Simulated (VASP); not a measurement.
**As2Se: relaxation of cell and atoms with PBE**

Crystal: As2Se.

```
As Se
1.0
    -2.30621    2.30621    2.89172
     2.30621   -2.30621    2.89172
     2.30621    2.30621   -2.89172
As Se
2 1
Direct
  0.75000 0.25000 0.50000
  0.25000 0.75000 0.50000
  0.00000 0.00000 0.00000
```

The cell was generated, and may not be a known phase.

```
Program                : VASP 6.6.1
Task                   : relaxation of cell and atoms
Functional             : PBE
Potentials or basis    : VASP PAW PBE potentials, release 64 (As, Se)
Cutoff                 : 500 eV
k mesh                 : 6 × 6 × 6
Occupations            : gaussian, width 0.2 eV
Spin                   : no spin polarisation
Dipole correction      : no
Further INCAR settings : ALGO = Normal; EDIFF = 1e-07; IBRION = 2; EDIFFG = -0.08; NSW = 36; ISIF = 3
```

```
Relaxed volume                        : 23.90 Å³/atom
Relaxed cell                          : a = 4.536 Å, b = 4.536 Å, c = 4.536 Å, α = 108.05°, β = 108.05°, γ = 112.35°
Space group after relaxing (to 0.1 Å) : I4/mmm (No. 139)
Energy gained by relaxing             : 173.9 meV/atom
Ionic steps                           : 13
Pressure after relaxing               : 0.0 GPa
Band gap on the k mesh                : zero (bands 8 and 9 overlap by 3.13 eV)
```

Step by step:
| step | energy change (eV) | largest force (eV/Å) | pressure (GPa) | volume (Å³) |
| --- | --- | --- | --- | --- |
| 1 | 0.0000 | 0.0000 | 10.12 | 61.52 |
| 2 | -0.2280 | 0.0000 | -2.85 | 73.77 |
| 3 | -0.2563 | 0.0000 | -0.28 | 70.27 |
| 4 | -0.2844 | 0.0000 | -0.21 | 70.26 |
| 5 | -0.3659 | 0.0000 | 0.27 | 70.04 |
| 6 | -0.4894 | 0.0000 | 3.17 | 68.69 |
| 7 | -0.4675 | 0.0000 | 1.13 | 69.43 |
| 8 | -0.5019 | 0.0000 | 2.10 | 69.01 |
| 9 | -0.5019 | 0.0000 | 2.34 | 68.93 |
| 10 | -0.5139 | 0.0000 | 1.30 | 70.62 |
| 11 | -0.5139 | 0.0000 | 1.34 | 70.55 |
| 12 | -0.5212 | 0.0000 | 0.32 | 71.43 |
| 13 | -0.5216 | 0.0000 | 0.00 | 71.71 |

Final structure:
```xyz
3
Lattice="-2.6646 2.6646 2.5251 2.6646 -2.6646 2.5251 2.6646 2.6646 -2.5251" Properties=species:S:1:pos:R:3 pbc="T T T"
As    0.0000    2.6646    1.2625
As    2.6646    0.0000    1.2625
Se    0.0000    0.0000    0.0000
```

Levels at points of the mesh, in eV from the Fermi level:
```csv
k point,band 6,band 7,band 8,band 9,band 10,band 11
"(0.00, 0.00, 0.00)",-3.97,-2.11,-0.43,-0.43,0.99,0.99
"(0.50, 0.00, 0.00)",-1.80,-1.71,-0.54,0.93,1.21,1.77
"(0.50, 0.50, 0.00)",-2.61,-1.30,-1.17,-0.79,2.49,3.34
"(0.50, 0.50, 0.50)",-5.09,-0.73,1.88,1.88,2.54,2.54
```

It took 2.4 min on 1 thread of Intel(R) Xeon(R) Processor (Emerald Rapids), with other jobs on the host, peak memory 0.19 GiB.

Caveat: the volume moved by over 15 % at a fixed basis, so the end points are rough.
